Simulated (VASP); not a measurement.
Mg3Mn:

```
Mg Mn
1.0
     4.29757    0.00000    0.00000
     0.00000    4.29757    0.00000
     0.00000    0.00000    4.29757
Mg Mn
3 1
Direct
  0.50000 0.50000 0.00000
  0.50000 0.00000 0.50000
  0.00000 0.50000 0.50000
  0.00000 0.00000 0.00000
```

| Item | Value |
| --- | --- |
| Program | VASP 6.6.1 |
| Task | relaxation of cell and atoms |
| Functional | PBE |
| Potentials or basis | VASP PAW PBE potentials, release 64 (Mg, Mn_pv) |
| Cutoff | 600 eV |
| k mesh | 10 × 10 × 10 |
| Occupations | gaussian, width 0.1 eV |
| Spin | no spin polarisation |

At the start: pressure -5.6 GPa; volume 19.84 Å³/atom.

Task: Where does the relaxation end?

Result: Over 10 steps the energy falls by 39.2 meV/atom and the volume is 17.79 Å³/atom (-10.3 %); space group Pm-3m (No. 221, to 0.1 Å) before and after.

Step by step:
| step | energy change (eV) | largest force (eV/Å) | pressure (GPa) | volume (Å³) |
| --- | --- | --- | --- | --- |
| 1 | 0.0000 | 0.0000 | -5.58 | 79.37 |
| 2 | -0.0076 | 0.0000 | -1.08 | 71.70 |
| 3 | -0.1543 | 0.0000 | 0.97 | 70.13 |
| 4 | -0.1566 | 0.0000 | 0.14 | 70.86 |
| 5 | -0.1567 | 0.0000 | 0.11 | 71.02 |
| 6 | -0.1564 | 0.0000 | -0.22 | 71.36 |
| 7 | -0.1566 | 0.0000 | -0.19 | 71.18 |
| 8 | -0.1566 | 0.0000 | -0.15 | 71.18 |
| 9 | -0.1567 | 0.0000 | -0.16 | 71.16 |
| 10 | -0.1567 | 0.0000 | 0.04 | 71.16 |

Final structure:
```
CELL_PARAMETERS angstrom
4.14390 0.00000 0.00000
0.00000 4.14390 0.00000
0.00000 0.00000 4.14390
ATOMIC_POSITIONS crystal
Mg 0.50000 0.50000 0.00000
Mg 0.50000 0.00000 0.50000
Mg 0.00000 0.50000 0.50000
Mn 0.00000 0.00000 0.00000
```

Caveat: the highest band is partly filled, so the run has too few bands; the run has no spin polarisation.

Run time: the PBE cell relaxation behind this (4 atoms in its input) took 7.2 min on one MPI rank of Intel Xeon Platinum 8488C (Sapphire Rapids). Launch command: `mpirun -np 1 vasp_std > vasp.out`. The host was shared, so the time is rough.
